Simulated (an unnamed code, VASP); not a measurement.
# Ti3H: VASP beside the unnamed code

```
Ti H
1.0
     4.60374    0.00000    0.00000
    -2.30187    3.98696    0.00000
     0.00000    0.00000   22.49682
Ti H
6 2
Direct
  0.66667 0.33333 0.17780
  0.33333 0.66667 0.21957
  0.00000 0.00000 0.26135
  0.66667 0.33333 0.29805
  0.33333 0.66667 0.33046
  0.00000 0.00000 0.37769
  0.33763 0.00000 0.39769
  0.66237 0.00000 0.39769
```

Alike in both runs: task single point; functional PBE; k mesh 6 × 6 × 1; occupations gaussian, width 0.1 eV; no spin polarisation.

|  | VASP | unnamed code |
| --- | --- | --- |
| version | VASP 6.6.1 | unnamed code |
| potentials or method | VASP PAW PBE potentials, release 64 (Ti_sv, H) | scalar-relativistic, plane waves, PAW |
| plane-wave cutoff (eV) | 520 | 420 |
| valence electrons in the cell | 74 | 74 |

The unnamed code gave:

* gap on the k mesh at the Fermi level (eV): none
* rms of the force components (eV/Å): 0.738
* work function, face that differs most (eV): 3.44

Q: Which values does VASP return?

A: gap on the k mesh at the Fermi level (eV): none; rms of the force components (eV/Å): 0.740; work function, face that differs most (eV): 3.44.

Atom by atom the forces differ by 0.007 eV/Å (rms over components). A gap of «none» marks a metal or a gap that the smearing closes.

Time and hardware:

- unnamed code: 41 s of wall time on 1 thread of an Arm Neoverse V1, started by `dft run input.yaml --threads 1 --pin off --max-ram 3072MiB --backend cpu --events-out ev --progress --plain --runs-dir out`.

Each run was timed once on a host shared with other jobs, which can slow it. A run may also have computed things that aren't shown. The unnamed code was a development build.
